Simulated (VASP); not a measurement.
Here is a VASP 6.6.1 calculation.

INCAR

```
SYSTEM = ZrS2
ALGO     = Normal         ! electronic algorithm
DIPOL    = 0.5 0.5 0.500
EDIFF    = 1E-6           ! SCF threshold, eV
ENCUT    = 400            ! plane-wave cutoff, eV
GGA      = PE             ! functional
GGA_COMPAT= .FALSE.      
IDIPOL   = 3            
ISIF     = 2              ! what is computed and relaxed
ISMEAR   = 0              ! smearing method
IVDW     = 12             ! dispersion correction
LASPH    = .TRUE.         ! aspherical terms in the spheres
LCHARG   = .FALSE.        ! write CHGCAR
LDIPOL   = .TRUE.       
LREAL    = .FALSE.        ! projectors in reciprocal space
LWAVE    = .FALSE.        ! write WAVECAR
NBANDS   = 19             ! bands
NELM     = 120            ! most SCF steps
NELMDL   = -8           
PREC     = Accurate       ! precision mode
SIGMA    = 0.02           ! smearing width, eV
```

The input KPOINTS:

```
k-points
0
G
  9 9 1
  0 0 0
```

File POSCAR:

```
ZrS2
1.0
    3.8680000000      0.0000000000      0.0000000000
   -1.9340000000      3.3497862618      0.0000000000
    0.0000000000      0.0000000000     31.8416303012
S Zr
2 1
Direct
    0.6666666667      0.3333333333      0.4541951845
    0.3333333333      0.6666666667      0.5458048155
    0.0000000000      0.0000000000      0.5000000000
```

Potentials or basis: VASP PAW PBE potentials, release 64 (S, Zr_sv).

The run is started by

```sh
$ cat potpaw_PBE.64/S/POTCAR potpaw_PBE.64/Zr_sv/POTCAR > POTCAR
$ mpirun -np 1 vasp_std > vasp.out
```

(1) Estimate the band gap on the k mesh.

(2) Estimate the dispersion energy per atom.

(3) Estimate the largest force.

## Answers

(1) 1.41 eV (least direct gap 1.68 eV).

(2) -0.216 eV.

(3) 0.934 eV/Å.

Run time: the PBE+D3(BJ) single point behind this (3 atoms in its input) took 3.6 min on one MPI rank of Intel Xeon 8481C. The host was shared, so the time is rough.
